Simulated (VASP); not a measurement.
Wanted: the native input for a VASP 6.6.1 run.

- Task: single point
- Functional: PBEsol
- Dispersion: D4
- Potentials or basis: VASP PAW PBE potentials, release 64 (S, Mo_sv, Se)
- Cutoff: 400 eV
- k mesh: 12 × 12 × 1
- Occupations: gaussian, width 0.04 eV
- Spin: no spin polarisation
- Dipole correction: yes
- Further INCAR settings: ALGO = Normal; EDIFF = 1e-06; NBANDS = 20; NELMDL = -8

The structure of MoSeS lies in POSCAR:

```
MoSeS
1.0
    3.1854279809      0.0000000000      0.0000000000
   -1.5927139904      2.7586615534      0.0000000000
    0.0000000000      0.0000000000     26.0000000000
S Mo Se
1 1 1
Direct
    0.6666666667      0.3333333333      0.2960948516
    0.3333333333      0.6666666667      0.3548717145
    0.6666666667      0.3333333333      0.4201931190
```

One way to write it, as run:

INCAR

```
ALGO = Normal
DIPOL = 0.5 0.5 0.357
EDIFF = 1E-6
ENCUT = 400
GGA = PS
GGA_COMPAT = False
IDIPOL = 3
ISIF = 2
ISMEAR = 0
IVDW = 13
LASPH = True
LCHARG = False
LDIPOL = True
LREAL = False
LWAVE = False
NBANDS = 20
NELM = 120
NELMDL = -8
PREC = Accurate
SIGMA = 0.04
```

KPOINTS

```
k-points
0
Gamma
  12 12 1
```

Potentials or basis: VASP PAW PBE potentials, release 64 (S, Mo_sv, Se).

Run with:

```console
$ cat potpaw_PBE.64/S/POTCAR potpaw_PBE.64/Mo_sv/POTCAR potpaw_PBE.64/Se/POTCAR > POTCAR
$ mpirun -np 1 vasp_std > vasp.out
```

It gave:

The largest force is 0.094 eV/Å, the band gap on the k mesh is 1.74 eV (least direct gap 1.76 eV) and the dispersion energy per atom is -0.180 eV.

Caveat: the PAW data sets were made with another functional, which shifts forces and pressure a little.

It took 120 s on 1 thread of Intel Xeon 8481C, with other jobs on the host, peak memory 0.32 GiB.
